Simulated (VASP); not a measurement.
# Ti3N3O in VASP: notebook

Runs on Ti3N3O. Level: PBE. Tasks: single point.

Program: VASP 6.6.1. These are calculated values, not measurements. Logs are shortened: lines on timing, memory, paths and dates and some standing lists are left out, and cuts for length are marked.

**1. The cell of the first run**

The cell holds a slab with vacuum, 7 atoms: a = 3.003 Å, b = 3.003 Å, c = 19.758 Å, α = 90.00°, β = 90.00°, γ = 90.00°.

**2. Single point, PBE**

Contents of INCAR:

```
SYSTEM = Ti3N3O
PREC = Accurate ; ENCUT = 1000
EDIFF = 1E-6 ; ISMEAR = 0
SIGMA = 0.1 ; LREAL = .FALSE.
LASPH = .TRUE. ; NELM = 120
ALGO = Normal ; ISIF = 2
LWAVE = .FALSE. ; LCHARG = .FALSE.
LDIPOL = .TRUE. ; IDIPOL = 3
DIPOL = 0.5 0.5 0.335 ; GGA = PE
NBANDS = 38 ; GGA_COMPAT = .FALSE.
NELMDL = -8
```

Contents of KPOINTS:

```
Automatic mesh
0
G
  9 9 1
  0 0 0
```

Contents of POSCAR:

```
Ti3N3O
1.0
    3.0028555065      0.0000000000      0.0000000000
    0.0000000000      3.0028555065      0.0000000000
    0.0000000000      0.0000000000     19.7584945265
Ti N O
3 3 1
Direct
    0.5000000000      0.5000000000      0.2024445736
    0.0000000000      0.0000000000      0.3072496201
    0.5000000000      0.5000000000      0.4263710414
    0.0000000000      0.0000000000      0.2024445736
    0.5000000000      0.5000000000      0.3055678856
    0.0000000000      0.0000000000      0.4129172022
    0.0000000000      0.0000000000      0.4852668869
```

Potentials or basis: VASP PAW PBE potentials, release 64 (Ti_sv, N_h, O_h).

On the command line:

```sh
$ cat potpaw_PBE.64/Ti_sv/POTCAR potpaw_PBE.64/N_h/POTCAR potpaw_PBE.64/O_h/POTCAR > POTCAR
$ mpirun -np 1 vasp_std > vasp.out
```

OUTCAR:

```text
SYSTEM = Ti3N3O
   PREC = Accurate
   ENCUT = 1000
   EDIFF = 1E-6
   ISMEAR = 0
   LREAL = .FALSE.
   LASPH = .TRUE.
   NELM = 120
   ISIF = 2
   GGA = PE
   NELMDL = -8

 ion  position               nearest neighbor table
   1  0.500  0.500  0.202-   5 2.04   4 2.12   4 2.12   4 2.12   4 2.12
   2  0.000  0.000  0.307-   4 2.07   6 2.09   5 2.12   5 2.12   5 2.12   5 2.12
   3  0.500  0.500  0.426-   6 2.14   6 2.14   6 2.14   6 2.14
   4  0.000  0.000  0.202-   2 2.07   1 2.12   1 2.12   1 2.12   1 2.12
   5  0.500  0.500  0.306-   1 2.04   2 2.12   2 2.12   2 2.12   2 2.12
   6  0.000  0.000  0.413-   7 1.43   2 2.09   3 2.14   3 2.14   3 2.14   3 2.14
   7  0.000  0.000  0.485-   6 1.43

  LATTYP: Found a simple tetragonal cell.
 ALAT       =     3.0028555065
 C/A-ratio  =     6.5799018580

  Lattice vectors:

 A1 = (   3.0028555065,   0.0000000000,   0.0000000000)
 A2 = (   0.0000000000,   3.0028555065,   0.0000000000)
 A3 = (   0.0000000000,   0.0000000000,  19.7584945265)

Analysis of symmetry for initial positions (statically):
=====================================================================
 Subroutine PRICEL returns:
 Original cell was already a primitive cell.

 Routine SETGRP: Setting up the symmetry group for a
 simple tetragonal supercell.

 Subroutine GETGRP returns: Found  8 space group operations
 (whereof  8 operations were pure point group operations)
 out of a pool of 16 trial point group operations.

The static configuration has the point symmetry C_4v.

Analysis of symmetry for dynamics (positions and initial velocities):
=====================================================================
 Subroutine PRICEL returns:
 Original cell was already a primitive cell.

 Routine SETGRP: Setting up the symmetry group for a
 simple tetragonal supercell.

 Subroutine GETGRP returns: Found  8 space group operations
 (whereof  8 operations were pure point group operations)
 out of a pool of 16 trial point group operations.

The dynamic configuration has the point symmetry C_4v.

 Subroutine INISYM returns: Found  8 space group operations
 (whereof  8 operations are pure point group operations),
 and found     1 'primitive' translations

----------------------------------------------------------------------------------------

                                     Primitive cell

  volume of cell :     178.1651

  direct lattice vectors                    reciprocal lattice vectors
     3.002855506  0.000000000  0.000000000     0.333016357  0.000000000  0.000000000
     0.000000000  3.002855506  0.000000000     0.000000000  0.333016357  0.000000000
     0.000000000  0.000000000 19.758494527     0.000000000  0.000000000  0.050611143

  length of vectors
     3.002855506  3.002855506 19.758494527     0.333016357  0.333016357  0.050611143

  position of ions in fractional coordinates (direct lattice)
     0.500000000  0.500000000  0.202444574
     0.000000000  0.000000000  0.307249620
     0.500000000  0.500000000  0.426371041
     0.000000000  0.000000000  0.202444574
     0.500000000  0.500000000  0.305567886
     0.000000000  0.000000000  0.412917202
     0.000000000  0.000000000  0.485266887

  ion indices of the primitive-cell ions
   primitive index   ion index
                 1           1
                 2           2
                 3           3
                 4           4
                 5           5
                 6           6
                 7           7

----------------------------------------------------------------------------------------

 KPOINTS: Automatic mesh

Automatic generation of k-mesh.
 Grid dimensions read from file:
 generate k-points for:    9    9    1

 Generating k-lattice:

  Cartesian coordinates                     Fractional coordinates (reciprocal lattice)
     0.037001817  0.000000000  0.000000000     0.111111111  0.000000000  0.000000000
     0.000000000  0.037001817  0.000000000     0.000000000  0.111111111  0.000000000
     0.000000000  0.000000000  0.050611143     0.000000000  0.000000000  1.000000000

  Length of vectors
     0.037001817  0.037001817  0.050611143

  Shift w.r.t. Gamma in fractional coordinates (k-lattice)
     0.000000000  0.000000000  0.000000000

 Subroutine IBZKPT returns following result:
 ===========================================

 Found     15 irreducible k-points:

 Following reciprocal coordinates:
            Coordinates               Weight
  0.000000  0.000000  0.000000      1.000000
  0.111111  0.000000  0.000000      4.000000
  0.222222  0.000000  0.000000      4.000000
  0.333333  0.000000  0.000000      4.000000
  0.444444  0.000000  0.000000      4.000000
  0.111111  0.111111  0.000000      4.000000
  0.222222  0.111111  0.000000      8.000000
  0.333333  0.111111  0.000000      8.000000
  0.444444  0.111111  0.000000      8.000000
  0.222222  0.222222  0.000000      4.000000
  0.333333  0.222222  0.000000      8.000000
  0.444444  0.222222  0.000000      8.000000
  0.333333  0.333333  0.000000      4.000000
  0.444444  0.333333  0.000000      8.000000
  0.444444  0.444444  0.000000      4.000000
   k-points           NKPTS =     15   k-points in BZ     NKDIM =     15   number of bands    NBANDS=     38
   number of dos      NEDOS =    301   number of ions     NIONS =      7
   total plane-waves  NPLWV = 215040
   dimension x,y,z NGX =    32 NGY =   32 NGZ =  210
   dimension x,y,z NGXF=    64 NGYF=   64 NGZF=  420
   ions per type =               3   3   1
   NGX,Y,Z   is equivalent  to a cutoff of  17.72, 17.72, 17.67 a.u.
   NGXF,Y,Z  is equivalent  to a cutoff of  35.43, 35.43, 35.34 a.u.
 SYSTEM =  Ti3N3O
   PREC   = accura    normal or accurate (medium, high low for compatibility)
   ISTART =      0    job   : 0-new  1-cont  2-samecut
   ICHARG =      2    charge: 1-file 2-atom 10-const
   ISPIN  =      1    spin polarized calculation?
   LNONCOLLINEAR =      F non collinear calculations
   LSORBIT =      F    spin-orbit coupling
   LASPH  =      T    aspherical Exc in radial PAW
   ENCUT  = 1000.0 eV  73.50 Ry    8.57 a.u.   7.74  7.74 50.95*2*pi/ulx,y,z
   NELM   =    120;   NELMIN=  2; NELMDL= -8     # of ELM steps
   EDIFF  = 0.1E-05   stopping-criterion for ELM
   LREAL  =      F    real-space projection
   EDIFFG = 0.1E-04   stopping-criterion for IOM
   NSW    =      0    number of steps for IOM
   IBRION =     -1    ionic relax: 0-MD 1-quasi-New 2-CG
   NFREE  =      0    steps in history (QN), initial steepest desc. (CG)
   ISIF   =      2    stress and relaxation
   ISYM   =      2    0-nonsym 1-usesym 2-fastsym
   POTIM  = 0.5000    time-step for ionic-motion
   TEBEG  =    0.0;   TEEND  =   0.0 temperature during run
   PSTRESS=    0.0 pullay stress
   NELECT =      57.0000    total number of electrons
   NUPDOWN=      -1.0000    fix difference up-down
   EMIN   =  10.00;   EMAX   =-10.00  energy-range for DOS
   EFERMI =   0.00;   METHOD = LEGACY
   ISMEAR =     0;   SIGMA  =   0.10  broadening in eV -4-tet -1-fermi 0-gaus
   EFERMI_NEDOS =   21; number of points for ismear=-14 and -15
   IALGO  =     38    algorithm
   IMIX   =      4    mixing-type and parameters
     AMIX     =   0.40;   BMIX     =  1.00
     AMIX_MAG =   1.60;   BMIX_MAG =  1.00
  volume/ion in A,a.u.               =      25.45       171.76
  Fermi-wavevector in a.u.,A,eV,Ry     =   1.119676  2.115880 17.057262  1.253673
  Thomas-Fermi vector in A             =   2.256316
   LORBIT       =      0    0 simple, 1 ext, 2 COOP (PROOUT), +10 PAW based schemes
   GGA     = PE    functional components
   LHFCALC =     F    Hartree Fock is set to
   AEXX    =    0.0000 exact exchange contribution
   IVDW    =     0    specifies the selected vdW correction
   LEPSILON=     F    determine dielectric tensor
   LRPA    =     F    only Hartree local field effects (RPA)
 non-spin polarized calculation
 Gauss-broadening in eV      SIGMA  =   0.10
  energy-cutoff  :     1000.00
  volume of cell :      178.17
 maximum number of plane-waves:     12822
 NGX is ok and might be reduce to    32

 dipolmoment           0.000000      0.000000     -0.010482 electrons x Angstroem

 number of electron      57.0000005 magnetization

 dipolmoment           0.000000      0.000000      0.061729 electrons x Angstroem

 Free energy of the ion-electron system (eV)
  ---------------------------------------------------
  ext. energy  EPLUGINS =         0.00000000
  ---------------------------------------------------
  free energy    TOTEN  =       -61.92836679 eV

  energy without entropy =      -61.90428057  energy(sigma->0) =      -61.91632368

 E-fermi :   1.9808     XC(G=0):  -5.5642

 val. band max:        1.9398801219   @ k =   0.2222   0.2222   0.0000
 cond. band min:       1.9828451725   @ k =   0.3333   0.1111   0.0000
 fundamental gap:      0.0429650506
 Fermi energy:         1.9807937418

 k-point     1 :       0.0000    0.0000    0.0000
  band No.  band energies     occupation
      1     -56.5396      2.00000
      2     -55.8562      2.00000
      3     -55.7590      2.00000
      4     -32.9406      2.00000
      5     -32.6370      2.00000
      6     -32.6370      2.00000
[... 30 lines left out ...]
     37       3.5060      0.00000
     38       3.5554      0.00000

 k-point     2 :       0.1111    0.0000    0.0000
  band No.  band energies     occupation
      1     -56.5357      2.00000
      2     -55.8509      2.00000
      3     -55.7570      2.00000
      4     -32.9352      2.00000
      5     -32.6863      2.00000
      6     -32.6313      2.00000
[... 30 lines left out ...]
     37       3.5528      0.00000
     38       3.6011      0.00000
[... 490 lines left out ...]
     37       4.2544      0.00000
     38       4.3691      0.00000

 k-point    15 :       0.4444    0.4444    0.0000
  band No.  band energies     occupation
      1     -56.4772      2.00000
      2     -55.7790      2.00000
      3     -55.7162      2.00000
      4     -32.9022      2.00000
      5     -32.8969      2.00000
      6     -32.8600      2.00000
[... 30 lines left out ...]
     37       4.3494      0.00000
     38       4.3551      0.00000

------------------------ aborting loop because EDIFF is reached ----------------------------------------

 vacuum level on the upper side and lower side of the slab       (xc-potential included)         0.595        -0.622

  FORCE on cell =-STRESS in cart. coord.  units (eV):
  Direction    XX          YY          ZZ          XY          YZ          ZX
  --------------------------------------------------------------------------------------
  -------------------------------------------------------------------------------------
  Total       -4.4280074     -4.4280074     -0.0687051      0.0000000      0.0000000      0.0000000
  in kB      -39.8195363    -39.8195363     -0.6178409      0.0000000      0.0000000      0.0000000
  external PRESSURE =     -26.7523045 kB  Pullay stress =       0.0000000 kB

 VOLUME and BASIS-vectors are now :
 -----------------------------------------------------------------------------
  energy-cutoff  :     1000.00
  volume of cell :      178.17
      direct lattice vectors                 reciprocal lattice vectors
     3.002855506  0.000000000  0.000000000     0.333016357  0.000000000  0.000000000
     0.000000000  3.002855506  0.000000000     0.000000000  0.333016357  0.000000000
     0.000000000  0.000000000 19.758494527     0.000000000  0.000000000  0.050611143

 POSITION                                       TOTAL-FORCE (eV/Angst)
 -----------------------------------------------------------------------------------
      1.50143      1.50143      4.00000        -0.000000      0.000000      1.053512
      0.00000      0.00000      6.07079         0.000000      0.000000     -1.157287
      1.50143      1.50143      8.42445         0.000000     -0.000000      0.008482
      0.00000      0.00000      4.00000         0.000000      0.000000     -0.970871
      1.50143      1.50143      6.03756         0.000000     -0.000000      1.044409
      0.00000      0.00000      8.15862         0.000000      0.000000     -0.040635
      0.00000      0.00000      9.58814         0.000000      0.000000      0.062389
 -----------------------------------------------------------------------------------
    total drift:                                0.000000      0.000000      0.000472

  FREE ENERGIE OF THE ION-ELECTRON SYSTEM (eV)
  ---------------------------------------------------
  free  energy   TOTEN  =       -61.9283667925 eV

  energy  without entropy=      -61.9042805721  energy(sigma->0) =      -61.91632368

 vacuum level on the upper side and lower side of the slab         6.103         4.768
```

It took 9.6 min on 1 thread of Intel Xeon Platinum 8259CL at 2.50GHz (Skylake/Cascade Lake), shared host; peak memory 0.64 GiB.

Results:

| Item | Value |
| --- | --- |
| Free energy | -61.9284 eV |
| Largest force | 1.157 eV/Å |
| Band gap on the k mesh | zero (an odd number of electrons rules out a gap without spin polarisation) |

Forces on the atoms (eV/Å):
```
Ti   0.000  0.000  1.054
Ti   0.000  0.000 -1.157
Ti   0.000  0.000  0.008
N    0.000  0.000 -0.971
N    0.000  0.000  1.044
N    0.000  0.000 -0.041
O    0.000  0.000  0.062
```

Caveat: an odd number of electrons without spin polarisation forces a metal; a magnetic or distorted state may lie lower.

**3. Single point, PBE**

Contents of INCAR:

```
PREC     = Accurate       # precision mode
ENCUT    = 1000           # plane-wave cutoff, eV
EDIFF    = 1E-6           # SCF threshold, eV
ISMEAR   = 0              # smearing method
SIGMA    = 0.1            # smearing width, eV
LREAL    = False          # projectors in reciprocal space
LASPH    = True           # aspherical terms in the spheres
NELM     = 120            # most SCF steps
ALGO     = Normal         # electronic algorithm
ISIF     = 2              # what is computed and relaxed
LWAVE    = False          # write WAVECAR
LCHARG   = True           # write CHGCAR
LDIPOL   = True         
IDIPOL   = 3            
DIPOL    = 0.5 0.5 0.339
GGA      = PE             # functional
LELF     = True           # ELF
LVHAR    = True         
LVACPOTAV= True         
NBANDS   = 38             # bands
GGA_COMPAT= False        
NELMDL   = -8
```

Contents of KPOINTS:

```
regular mesh
0
Gamma
  9 9 1
```

Contents of POSCAR:

```
Ti3N3O
1.0
    3.0028555065      0.0000000000      0.0000000000
    0.0000000000      3.0028555065      0.0000000000
    0.0000000000      0.0000000000     19.7584945265
Ti N O
3 3 1
Direct
    0.5000000000      0.5000000000      0.2024445736
    0.0000000000      0.0000000000      0.3072496201
    0.5000000000      0.5000000000      0.4359227045
    0.0000000000      0.0000000000      0.2024445736
    0.5000000000      0.5000000000      0.3055678856
    0.0000000000      0.0000000000      0.4055984990
    0.5000000000      0.5000000000      0.5168845566
```

Potentials or basis: VASP PAW PBE potentials, release 64 (Ti_sv, N_h, O_h).

On the command line:

```sh
$ cat potpaw_PBE.64/Ti_sv/POTCAR potpaw_PBE.64/N_h/POTCAR potpaw_PBE.64/O_h/POTCAR > POTCAR
$ mpirun -np 1 vasp_std > vasp.out
```

Run time: 13 min. Hardware: 1 thread of AMD EPYC 7R43 (Zen 3), shared host; peak memory 0.59 GiB.

The run converged. Its results:

```yaml
Free_energy: -63.7807 eV
Largest_force: 2.606 eV/Å
Band_gap_on_the_k_mesh: zero (an odd number of electrons rules out a gap without spin polarisation)
```

Forces on the atoms (eV/Å):
```
Ti   0.000  0.000  0.774
Ti   0.000  0.000  2.606
Ti   0.000  0.000 -0.263
N    0.000  0.000 -1.787
N    0.000  0.000 -1.631
N    0.000  0.000  0.053
O    0.000  0.000  0.247
```

Levels at points of the mesh, in eV from the Fermi level:
```
           k point  band 24  band 25  band 26  band 27  band 28  band 29  band 30  band 31  band 32  band 33
(0.00, 0.00, 0.00)    -2.07    -1.13    -1.13    -0.90    -0.87    -0.14    -0.14     0.79     1.00     1.03
```

Caveat: an odd number of electrons without spin polarisation forces a metal; a magnetic or distorted state may lie lower.

The gap in the log of VASP goes by the Fermi energy; the results here count the filled bands.